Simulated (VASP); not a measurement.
# Rh in VASP: notebook

Rh is run at these levels: PBEsol; tasks: electric field gradients.

Everything below comes from runs of VASP 6.6.1. Logs are shortened: lines on timing, memory, paths and dates and some standing lists are left out, and cuts for length are marked.

## Step 1: The cell of the first run

Symmetry: R-3m, No. 166, trigonal system. Conventional cell: a = 2.730 Å, b = 2.730 Å, c = 6.390 Å, α = 90.00°, β = 90.00°, γ = 120.00°. Rh (site symmetry -3m) has 12 Rh at 2.65 to 2.73 Å within 3.5 Å.

## Step 2: Electric field gradients, PBEsol (equal xy, yz and zx shear strains of -3 %)

The input, INCAR:

```
SYSTEM = Rh
PREC = Accurate
ENCUT = 400
EDIFF = 1E-8
ISMEAR = -1
SIGMA = 0.08
LREAL = .False.
LASPH = .True.
NELM = 120
ALGO = Normal
ISIF = 2
LWAVE = .False.
LCHARG = .False.
GGA = PS
LEFG = .True.
NBANDS = 14
GGA_COMPAT = .False.
```

The input, KPOINTS:

```
Automatic mesh
0
Gamma
  16 16 16
  0 0 0
```

The input, POSCAR:

```
Rh
1.0
   -0.0570465000      1.8730267500      1.8730267500
    1.8730267500     -0.0570465000      1.8730267500
    1.8730267500      1.8730267500     -0.0570465000
Rh
1
Direct
    0.0000000000      0.0000000000      0.0000000000
```

Potentials or basis: VASP PAW PBE potentials, release 64 (Rh_pv).

Launch:

```
> cat potpaw_PBE.64/Rh_pv/POTCAR > POTCAR
> mpirun -np 1 vasp_std > vasp.out
```

OUTCAR:

```text
SYSTEM = Rh
   PREC = Accurate
   ENCUT = 400
   EDIFF = 1E-8
   ISMEAR = -1
   LREAL = .False.
   LASPH = .True.
   NELM = 120
   ISIF = 2
   GGA = PS

 ion  position               nearest neighbor table
   1  0.000  0.000  0.000-

  LATTYP: Found a trigonal (rhomboedric) cell.
 ALAT       =     2.6494740451
 COS(alpha) =     0.4693254694

  Lattice vectors:

 A1 = (  -0.0570465000,   1.8730267500,   1.8730267500)
 A2 = (   1.8730267500,  -0.0570465000,   1.8730267500)
 A3 = (   1.8730267500,   1.8730267500,  -0.0570465000)

Analysis of symmetry for initial positions (statically):
=====================================================================
 Subroutine PRICEL returns:
 Original cell was already a primitive cell.

 Routine SETGRP: Setting up the symmetry group for a
 trigonal (rhombohedral) supercell.

 Subroutine GETGRP returns: Found 12 space group operations
 (whereof 12 operations were pure point group operations)
 out of a pool of 12 trial point group operations.

The static configuration has the point symmetry D_3d.

Analysis of symmetry for dynamics (positions and initial velocities):
=====================================================================
 Subroutine PRICEL returns:
 Original cell was already a primitive cell.

 Routine SETGRP: Setting up the symmetry group for a
 trigonal (rhombohedral) supercell.

 Subroutine GETGRP returns: Found 12 space group operations
 (whereof 12 operations were pure point group operations)
 out of a pool of 12 trial point group operations.

The dynamic configuration has the point symmetry D_3d.

 Subroutine INISYM returns: Found 12 space group operations
 (whereof 12 operations are pure point group operations),
 and found     1 'primitive' translations

----------------------------------------------------------------------------------------

                                     Primitive cell

  volume of cell :      13.7422

  direct lattice vectors                    reciprocal lattice vectors
    -0.057046500  1.873026750  1.873026750    -0.255051481  0.263063570  0.263063570
     1.873026750 -0.057046500  1.873026750     0.263063570 -0.255051481  0.263063570
[... 122 lines left out ...]

 Free energy of the ion-electron system (eV)
  ---------------------------------------------------
  ext. energy  EPLUGINS =         0.00000000
  ---------------------------------------------------
  free energy    TOTEN  =        -8.12464911 eV

  energy without entropy =       -8.09443233  energy(sigma->0) =       -8.10954072

 E-fermi :  11.7562     XC(G=0): -14.2191

 val. band max:       11.7544143896   @ k =   0.4375   0.4375   0.0625
 cond. band min:      11.7566428006   @ k =  -0.4375   0.5000   0.1250
 fundamental gap:      0.0022284109
 Fermi energy:        11.7562471711

 k-point     1 :       0.0000    0.0000    0.0000
  band No.  band energies     occupation
      1     -34.5685      2.00000
      2     -34.5685      2.00000
      3     -34.5555      2.00000
      4       3.7070      2.00000
      5       8.4504      2.00000
      6       8.4504      2.00000
      7       9.0476      2.00000
      8      10.8165      1.99998
      9      10.8165      1.99998
     10      27.6734      0.00000
     11      32.1576      0.00000
     12      32.6929      0.00000
     13      32.6929      0.00000
     14      34.1778      0.00000
[... 377 lines left out ...]
      1     -34.6311      2.00000
      2     -34.5868      2.00000
      3     -34.5652      2.00000
      4       4.1061      2.00000
      5       8.2869      2.00000
      6       8.5905      2.00000
      7       9.1847      2.00000
      8      10.6536      2.00000
      9      10.8645      1.99997
     10      28.2041      0.00000
     11      31.1723      0.00000
     12      32.1616      0.00000
     13      32.9505      0.00000
     14      34.7807      0.00000

 [... further k-points ...]
[... 5 lines left out ...]
  --------------------------------------------------------------------------------------
  -------------------------------------------------------------------------------------
  Total       -0.4438041     -0.4438041     -0.4438041      0.5095873      0.5095873      0.5095873
  in kB      -51.7421907    -51.7421907    -51.7421907     59.4117227     59.4117227     59.4117227
  external PRESSURE =     -51.7421907 kB  Pullay stress =       0.0000000 kB

 VOLUME and BASIS-vectors are now :
 -----------------------------------------------------------------------------
  energy-cutoff  :      400.00
  volume of cell :       13.74
      direct lattice vectors                 reciprocal lattice vectors
    -0.057046500  1.873026750  1.873026750    -0.255051481  0.263063570  0.263063570
     1.873026750 -0.057046500  1.873026750     0.263063570 -0.255051481  0.263063570
     1.873026750  1.873026750 -0.057046500     0.263063570  0.263063570 -0.255051481

 POSITION                                       TOTAL-FORCE (eV/Angst)
 -----------------------------------------------------------------------------------
      0.00000      0.00000      0.00000         0.000000     -0.000000      0.000000
 -----------------------------------------------------------------------------------
    total drift:                                0.000000      0.000000      0.000000

  FREE ENERGIE OF THE ION-ELECTRON SYSTEM (eV)
  ---------------------------------------------------
  free  energy   TOTEN  =        -8.1246491123 eV

  energy  without entropy=       -8.0944323340  energy(sigma->0) =       -8.10954072

 Electric field gradients (V/A^2)
---------------------------------------------------------------------
 ion       V_xx      V_yy      V_zz      V_xy      V_xz      V_yz
---------------------------------------------------------------------
   1       0.000     0.000     0.000    -2.852    -2.852    -2.852
---------------------------------------------------------------------

 Electric field gradients after diagonalization (V/A^2)
 (convention: |V_zz| > |V_xx| > |V_yy|)
----------------------------------------------------------------------
 ion       V_xx      V_yy      V_zz     asymmetry (V_yy - V_xx)/ V_zz
----------------------------------------------------------------------
   1       2.852     2.852    -5.703       0.000
----------------------------------------------------------------------

           NMR quadrupolar parameters

 Cq : quadrupolar parameter    Cq=e*Q*V_zz/h
 eta: asymmetry parameters     (V_yy - V_xx)/ V_zz
 Q  : nuclear electric quadrupole moment in mb (millibarn)
----------------------------------------------------------------------
 ion       Cq(MHz)       eta       Q (mb)
----------------------------------------------------------------------
   1      -0.014       0.000       1.000
----------------------------------------------------------------------
```

stdout:

```text
POSCAR found type information on POSCAR Rh
 POSCAR found :  1 types and       1 ions
 scaLAPACK will be used
 -----------------------------------------------------------------------------
|                                                                             |
|                                                                             |
|     You enforced a specific xc type in the INCAR file but a different       |
|     I HOPE YOU KNOW WHAT YOU ARE DOING!                                     |
|                                                                             |
 -----------------------------------------------------------------------------

 LDA part: xc-table for (Slater+PW92), standard interpolation
 POSCAR, INCAR and KPOINTS ok, starting setup
 FFT: planning ... GRIDC
 FFT: planning ... GRID_SOFT
 FFT: planning ... GRID
 WAVECAR not read
 entering main loop
ion   1
```

It took 63 s on 1 thread of Intel Xeon 8481C, shared host; peak memory 0.16 GiB.

What came out:

| Property | Result |
| --- | --- |
| Free energy | -8.1246 eV |
| Pressure | -5.2 GPa |
| Band gap on the k mesh | zero (an odd number of electrons rules out a gap without spin polarisation) |
| Largest electric field gradient by atom | Rh -5.7 V/Å² |

Stress tensor (GPa, compression positive):
```
-5.17  5.94  5.94
 5.94 -5.17  5.94
 5.94  5.94 -5.17
```

Electric field gradients, principal values (V/Å²):
```csv
atom,least,middle,greatest (by size)
1 Rh,2.852,2.852,-5.703
```

Caveat: the cell differs from its parent crystal (equal xy, yz and zx shear strains of -3 %); the cell stands under tension; without QUAD_EFG the Cq values of the log hold for a quadrupole moment of 1 mb, not for the nuclei; the PAW data sets were made with another functional, which shifts forces and pressure a little.

## Step 3: Electric field gradients, PBEsol (equal xx and yy strain of -3 %)

The input, INCAR:

```
ALGO = Normal
EDIFF = 1E-8
ENCUT = 400
GGA = PS
GGA_COMPAT = F
ISIF = 2
ISMEAR = -1
LASPH = T
LCHARG = F
LEFG = T
LREAL = F
LWAVE = F
NBANDS = 14
NELM = 120
PREC = Accurate
SIGMA = 0.08
```

The input, KPOINTS:

```
k-points
0
Gamma
  16 16 16
```

The input, POSCAR:

```
Rh
1.0
    0.0000000000      1.8445035000      1.9015500000
    1.8445035000      0.0000000000      1.9015500000
    1.8445035000      1.8445035000      0.0000000000
Rh
1
Direct
    0.0000000000      0.0000000000      0.0000000000
```

Potentials or basis: VASP PAW PBE potentials, release 64 (Rh_pv).

Launch:

```
> cat potpaw_PBE.64/Rh_pv/POTCAR > POTCAR
> mpirun -np 1 vasp_std > vasp.out
```

OUTCAR:

```text
EDIFF = 1E-8
   ENCUT = 400
   GGA = PS
   ISIF = 2
   ISMEAR = -1
   LASPH = T
   LREAL = F
   NELM = 120
   PREC = Accurate

 ion  position               nearest neighbor table
   1  0.000  0.000  0.000-

  LATTYP: Found a body centered tetragonal cell.
 ALAT       =     2.6085218655
 C/A-ratio  =     1.4579521262

  Lattice vectors:

 A1 = (  -1.8445035000,   0.0000000000,   1.9015500000)
 A2 = (   1.8445035000,   0.0000000000,   1.9015500000)
 A3 = (   0.0000000000,   1.8445035000,  -1.9015500000)

Analysis of symmetry for initial positions (statically):
=====================================================================
 Subroutine PRICEL returns:
 Original cell was already a primitive cell.

 Routine SETGRP: Setting up the symmetry group for a
 body centered tetragonal supercell.
[... 590 lines left out ...]
  external PRESSURE =     131.3733152 kB  Pullay stress =       0.0000000 kB

 VOLUME and BASIS-vectors are now :
 -----------------------------------------------------------------------------
  energy-cutoff  :      400.00
  volume of cell :       12.94
      direct lattice vectors                 reciprocal lattice vectors
     0.000000000  1.844503500  1.901550000    -0.271075658  0.271075658  0.262943388
     1.844503500  0.000000000  1.901550000     0.271075658 -0.271075658  0.262943388
     1.844503500  1.844503500  0.000000000     0.271075658  0.271075658 -0.262943388

 POSITION                                       TOTAL-FORCE (eV/Angst)
 -----------------------------------------------------------------------------------
      0.00000      0.00000      0.00000        -0.000000      0.000000      0.000000
 -----------------------------------------------------------------------------------
    total drift:                                0.000000     -0.000000     -0.000000

  FREE ENERGIE OF THE ION-ELECTRON SYSTEM (eV)
  ---------------------------------------------------
  free  energy   TOTEN  =        -8.1188234072 eV

  energy  without entropy=       -8.0920168408  energy(sigma->0) =       -8.10542012

 Electric field gradients (V/A^2)
---------------------------------------------------------------------
 ion       V_xx      V_yy      V_zz      V_xy      V_xz      V_yz
---------------------------------------------------------------------
   1      -1.190    -1.190     2.380    -0.000     0.001     0.001
---------------------------------------------------------------------

 Electric field gradients after diagonalization (V/A^2)
 (convention: |V_zz| > |V_xx| > |V_yy|)
----------------------------------------------------------------------
 ion       V_xx      V_yy      V_zz     asymmetry (V_yy - V_xx)/ V_zz
----------------------------------------------------------------------
   1      -1.190    -1.190     2.380       0.000
----------------------------------------------------------------------

           NMR quadrupolar parameters

 Cq : quadrupolar parameter    Cq=e*Q*V_zz/h
 eta: asymmetry parameters     (V_yy - V_xx)/ V_zz
 Q  : nuclear electric quadrupole moment in mb (millibarn)
----------------------------------------------------------------------
 ion       Cq(MHz)       eta       Q (mb)
----------------------------------------------------------------------
   1       0.006       0.000       1.000
----------------------------------------------------------------------
```

stdout:

```text
POSCAR found type information on POSCAR Rh
 POSCAR found :  1 types and       1 ions
 scaLAPACK will be used
 -----------------------------------------------------------------------------
|                                                                             |
|                                                                             |
|     You enforced a specific xc type in the INCAR file but a different       |
|     I HOPE YOU KNOW WHAT YOU ARE DOING!                                     |
|                                                                             |
 -----------------------------------------------------------------------------

 LDA part: xc-table for (Slater+PW92), standard interpolation
 POSCAR, INCAR and KPOINTS ok, starting setup
 FFT: planning ... GRIDC
 FFT: planning ... GRID_SOFT
 FFT: planning ... GRID
 WAVECAR not read
 entering main loop
ion   1
```

Wall time 41 s (1 thread of Intel Xeon 8481C, shared host); peak memory 0.15 GiB.

Results:

```
Free energy                             : -8.1188 eV
Pressure                                : 13.1 GPa
Band gap on the k mesh                  : zero (an odd number of electrons rules out a gap without spin polarisation)
Largest electric field gradient by atom : Rh +2.4 V/Å²
```

Levels at points of the mesh, in eV from the Fermi level:
```csv
k point,band 4,band 5,band 6,band 7,band 8,band 9,band 10,band 11
"(0.00, 0.00, 0.00)",-8.51,-3.63,-3.26,-3.26,-1.30,-0.85,15.89,20.23
"(0.50, 0.00, 0.00)",-6.69,-3.66,-3.29,0.57,0.60,0.75,9.25,15.39
"(0.50, 0.50, 0.00)",-6.93,-6.53,0.66,1.10,1.10,2.82,12.45,13.98
"(0.50, 0.00, 0.50)",-6.95,-6.54,0.62,0.96,1.29,3.50,13.22,13.33
```

Electric field gradients, principal values (V/Å²):
```tsv
atom	least	middle	greatest (by size)
1 Rh	-1.190	-1.190	2.380
```

Caveat: the cell differs from its parent crystal (equal xx and yy strain of -3 %); the stress differs along the axes, from 7 to 16 GPa; without QUAD_EFG the Cq values of the log hold for a quadrupole moment of 1 mb, not for the nuclei; the PAW data sets were made with another functional, which shifts forces and pressure a little.

(Continued in part 2 of 2.)
